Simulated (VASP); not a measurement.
# GaP in VASP: notebook

Runs on GaP. Level: PBE+D3(BJ). Tasks: single point.

Program: VASP 6.6.1. These are calculated values, not measurements. Logs are shortened: lines on timing, memory, paths and dates and some standing lists are left out, and cuts for length are marked.

## 1. The cell of the first run

The cell holds a slab with vacuum, 2 atoms: a = 3.887 Å, b = 3.887 Å, c = 28.000 Å, α = 90.00°, β = 90.00°, γ = 120.00°.

## 2. Single point, PBE+D3(BJ)

INCAR reads:

```
PREC = Accurate ; ENCUT = 400
EDIFF = 1E-6 ; ISMEAR = 0
SIGMA = 0.02 ; LREAL = False
LASPH = True ; NELM = 120
ALGO = Normal ; ISIF = 2
LWAVE = False ; LCHARG = False
LDIPOL = True ; IDIPOL = 3
DIPOL = 0.5 0.5 0.500 ; GGA = PE
IVDW = 12 ; NBANDS = 16
GGA_COMPAT = False ; NELMDL = -8
```

KPOINTS reads:

```
regular mesh
0
Gamma
  9 9 1
```

POSCAR reads:

```
GaP
1.0
    3.8870000000      0.0000000000      0.0000000000
   -1.9435000000      3.3662407445      0.0000000000
    0.0000000000      0.0000000000     28.0000000000
Ga P
1 1
Direct
    0.3333333333      0.6666666667      0.5076607143
    0.6666666667      0.3333333333      0.4923392857
```

Potentials or basis: VASP PAW PBE potentials, release 64 (Ga_d, P).

The run is started by

```bash
cat potpaw_PBE.64/Ga_d/POTCAR potpaw_PBE.64/P/POTCAR > POTCAR
mpirun -np 1 vasp_std > vasp.out
```

OUTCAR:

```text
PREC = Accurate
   ENCUT = 400
   EDIFF = 1E-6
   ISMEAR = 0
   LREAL = False
   LASPH = True
   NELM = 120
   ISIF = 2
   GGA = PE
   IVDW = 12
   NELMDL = -8
 IVDW          = 12

 ion  position               nearest neighbor table
   1  0.333  0.667  0.508-   2 2.28   2 2.28   2 2.28
   2  0.667  0.333  0.492-   1 2.28   1 2.28   1 2.28

  LATTYP: Found a hexagonal cell.
 ALAT       =     3.8870000000
 C/A-ratio  =     7.2034988423

  Lattice vectors:

 A1 = (   3.8870000000,   0.0000000000,   0.0000000000)
 A2 = (  -1.9435000000,   3.3662407445,   0.0000000000)
 A3 = (   0.0000000000,   0.0000000000,  28.0000000000)

Analysis of symmetry for initial positions (statically):
=====================================================================
 Subroutine PRICEL returns:
 Original cell was already a primitive cell.

 Routine SETGRP: Setting up the symmetry group for a
 hexagonal supercell.

 Subroutine GETGRP returns: Found  6 space group operations
 (whereof  6 operations were pure point group operations)
 out of a pool of 24 trial point group operations.

The static configuration has the point symmetry C_3v.

Analysis of symmetry for dynamics (positions and initial velocities):
=====================================================================
 Subroutine PRICEL returns:
 Original cell was already a primitive cell.

 Routine SETGRP: Setting up the symmetry group for a
 hexagonal supercell.

 Subroutine GETGRP returns: Found  6 space group operations
 (whereof  6 operations were pure point group operations)
 out of a pool of 24 trial point group operations.

The dynamic configuration has the point symmetry C_3v.

 Subroutine INISYM returns: Found  6 space group operations
 (whereof  6 operations are pure point group operations),
 and found     1 'primitive' translations

----------------------------------------------------------------------------------------

                                     Primitive cell

  volume of cell :     366.3682

  direct lattice vectors                    reciprocal lattice vectors
     3.887000000  0.000000000  0.000000000     0.257267816  0.148533643  0.000000000
    -1.943500000  3.366240745  0.000000000     0.000000000  0.297067285  0.000000000
     0.000000000  0.000000000 28.000000000     0.000000000  0.000000000  0.035714286

  length of vectors
     3.887000000  3.887000000 28.000000000     0.297067285  0.297067285  0.035714286

  position of ions in fractional coordinates (direct lattice)
[... 72 lines left out ...]
   ISIF   =      2    stress and relaxation
   ISYM   =      2    0-nonsym 1-usesym 2-fastsym
   POTIM  = 0.5000    time-step for ionic-motion
   TEBEG  =    0.0;   TEEND  =   0.0 temperature during run
   PSTRESS=    0.0 pullay stress
   NELECT =      18.0000    total number of electrons
   NUPDOWN=      -1.0000    fix difference up-down
   EMIN   =  10.00;   EMAX   =-10.00  energy-range for DOS
   EFERMI =   0.00;   METHOD = LEGACY
   ISMEAR =     0;   SIGMA  =   0.02  broadening in eV -4-tet -1-fermi 0-gaus
   EFERMI_NEDOS =   21; number of points for ismear=-14 and -15
   IALGO  =     38    algorithm
   IMIX   =      4    mixing-type and parameters
     AMIX     =   0.40;   BMIX     =  1.00
     AMIX_MAG =   1.60;   BMIX_MAG =  1.00
  volume/ion in A,a.u.               =     183.18      1236.19
  Fermi-wavevector in a.u.,A,eV,Ry     =   0.599597  1.133075  4.891527  0.359517
  Thomas-Fermi vector in A             =   1.651140
   LORBIT       =      0    0 simple, 1 ext, 2 COOP (PROOUT), +10 PAW based schemes
   GGA     = PE    functional components
   LHFCALC =     F    Hartree Fock is set to
   AEXX    =    0.0000 exact exchange contribution
   IVDW    =    12    specifies the selected vdW correction
   LEPSILON=     F    determine dielectric tensor
   LRPA    =     F    only Hartree local field effects (RPA)
 non-spin polarized calculation
 Gauss-broadening in eV      SIGMA  =   0.02
  energy-cutoff  :      400.00
  volume of cell :      366.37
 maximum number of plane-waves:      6691
 NGX is ok and might be reduce to    28
   NGX = 13   NGY = 13   NGZ = 91

 dipolmoment           0.000000      0.000000      0.000001 electrons x Angstroem

 number of electron      17.9999997 magnetization

 dipolmoment           0.000000      0.000000     -0.061927 electrons x Angstroem

 Free energy of the ion-electron system (eV)
  ---------------------------------------------------
  ext. energy  EPLUGINS =         0.00000000
  ---------------------------------------------------
  free energy    TOTEN  =        -8.25979078 eV

  energy without entropy =       -8.25979078  energy(sigma->0) =       -8.25979078

 E-fermi :  -4.1394     XC(G=0):  -1.5764

 val. band max:       -4.2849395284   @ k =   0.3333   0.3333   0.0000
 cond. band min:      -2.5031475711   @ k =   0.0000   0.0000   0.0000
 fundamental gap:      1.7817919574
 Fermi energy:        -4.1394445056

 k-point     1 :       0.0000    0.0000    0.0000
  band No.  band energies     occupation
      1     -18.7654      2.00000
      2     -18.6357      2.00000
      3     -18.6357      2.00000
      4     -18.5755      2.00000
      5     -18.5755      2.00000
      6     -15.2455      2.00000
[... 205 lines left out ...]
      3     -18.6235      2.00000
      4     -18.5856      2.00000
      5     -18.5514      2.00000
      6     -13.1884      2.00000
[... 8 lines left out ...]
     15       4.2002      0.00000
     16       4.2269      0.00000

------------------------ aborting loop because EDIFF is reached ----------------------------------------

 vacuum level on the upper side and lower side of the slab       (xc-potential included)        -0.425         0.413

 Edisp (eV)   -0.25731

 E8    (eV) :    -0.1165

  FORCE on cell =-STRESS in cart. coord.  units (eV):
  Direction    XX          YY          ZZ          XY          YZ          ZX
  --------------------------------------------------------------------------------------
  -------------------------------------------------------------------------------------
  Total      -0.28060    -0.28060    -0.07830     0.00000     0.00000    -0.00000
  in kB      -1.22712    -1.22712    -0.34243     0.00000     0.00000    -0.00000
  external pressure =       -0.93 kB  Pullay stress =        0.00 kB

 VOLUME and BASIS-vectors are now :
 -----------------------------------------------------------------------------
  energy-cutoff  :      400.00
  volume of cell :      366.37
      direct lattice vectors                 reciprocal lattice vectors
     3.887000000  0.000000000  0.000000000     0.257267816  0.148533643  0.000000000
    -1.943500000  3.366240745  0.000000000     0.000000000  0.297067285  0.000000000
     0.000000000  0.000000000 28.000000000     0.000000000  0.000000000  0.035714286

 POSITION                                       TOTAL-FORCE (eV/Angst)
 -----------------------------------------------------------------------------------
     -0.00000      2.24416     14.21450        -0.000000     -0.000000     -0.055644
      1.94350      1.12208     13.78550         0.000000      0.000000      0.055644
 -----------------------------------------------------------------------------------
    total drift:                               -0.000003      0.000001      0.000309

  FREE ENERGIE OF THE ION-ELECTRON SYSTEM (eV)
  ---------------------------------------------------
  free  energy   TOTEN  =        -8.5170988507 eV

  energy  without entropy=       -8.5170988507  energy(sigma->0) =       -8.51709885

 vacuum level on the upper side and lower side of the slab         0.619         1.478
```

OSZICAR:

```text
N       E                     dE             d eps       ncg     rms          rms(c)
DAV:   1     0.704938649440E+02    0.70494E+02   -0.62974E+03   472   0.654E+02
DAV:   2    -0.181853557963E+01   -0.72312E+02   -0.69208E+02   480   0.156E+02
DAV:   3    -0.845882231024E+01   -0.66403E+01   -0.66022E+01   464   0.487E+01
[... 18 lines left out ...]
DAV:  22    -0.825976770942E+01   -0.13584E-04   -0.47414E-07   392   0.520E-03    0.655E-04
DAV:  23    -0.825978550486E+01   -0.17795E-04   -0.10990E-06   368   0.281E-03    0.107E-03
DAV:  24    -0.825978838560E+01   -0.28807E-05   -0.59799E-08   408   0.126E-03    0.492E-04
DAV:  25    -0.825979064781E+01   -0.22622E-05   -0.46559E-08   368   0.887E-04    0.345E-04
DAV:  26    -0.825979077817E+01   -0.13036E-06   -0.31763E-09   424   0.468E-04
   1 F= -.85170989E+01 E0= -.85170989E+01  d E =-.289245E-26
```

It took 3.3 min on 1 thread of Intel Xeon (Emerald Rapids), shared host; peak memory 0.39 GiB.

Results:

```
Free energy                : -8.5171 eV
Largest force              : 0.056 eV/Å
Band gap on the k mesh     : 1.78 eV (least direct gap 2.15 eV)
Dispersion energy per atom : -0.129 eV
```

Forces in eV/Å, atoms in the order of the input:
```
Ga   0.000  0.000 -0.056
P    0.000  0.000  0.056
```

Levels at points of the mesh, in eV from the valence-band top:
```tsv
k point	band 6	band 7	band 8	band 9	band 10	band 11	band 12	band 13
(0.00, 0.00, 0.00)	-10.96	-2.30	-0.37	-0.37	1.78	3.73	4.93	4.93
```

(Part 1 of 2 ends here.)
